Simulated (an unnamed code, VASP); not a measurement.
One calculation of Pb2O, two programs

```
Pb O
1.0
     5.32325    0.00000    0.00000
     0.00000    5.32325    0.00000
     0.00000    0.00000    5.32325
Pb O
4 2
Direct
  0.25000 0.25000 0.25000
  0.75000 0.75000 0.25000
  0.25000 0.75000 0.75000
  0.75000 0.25000 0.75000
  0.00000 0.00000 0.00000
  0.50000 0.50000 0.50000
```

Alike in both runs: functional LDA; k mesh 6 × 6 × 6; occupations fermi-dirac, width 0.1 eV; no spin polarisation.

The unnamed code relaxed the structure, and its values are those at the end. VASP's run is a single point on that final structure, the one shown.

```csv
,VASP,unnamed code
version,VASP 6.6.1,unnamed code
potentials or method,"VASP PAW LDA potentials, release 64 (Pb_d, O)",PAW plane waves
plane-wave cutoff (eV),520,420
valence electrons in the cell,68,68
```

VASP gave:

```
gap on the k mesh at the Fermi level (eV) : none
pressure (GPa)                            : 0.1
```

Question: Which values does the unnamed code return?

Answer: gap on the k mesh at the Fermi level (eV): none; pressure (GPa): 0.0.

The unnamed code warns that its potentials were made for another functional, while VASP's fit it. LDA's correlation is that of Perdew and Zunger in VASP and of Perdew and Wang (1992) in the unnamed code. A gap of «none» marks a metal or a gap that the smearing closes.

Spin-orbit coupling is off throughout.

How long it took:

- unnamed code: 5.9 s of wall time on 2 threads of an AMD EPYC 9R45 (Zen 5), started by `dft run input.yaml --threads 2 --pin off --max-ram 5632MiB --backend cpu --events-out ev --progress --plain --runs-dir out`.

Each run was timed once on a shared host, so it is rough. The unnamed code's time covers its whole relaxation, of 5 steps. The unnamed code was a development build. These times show the scale of the cost.
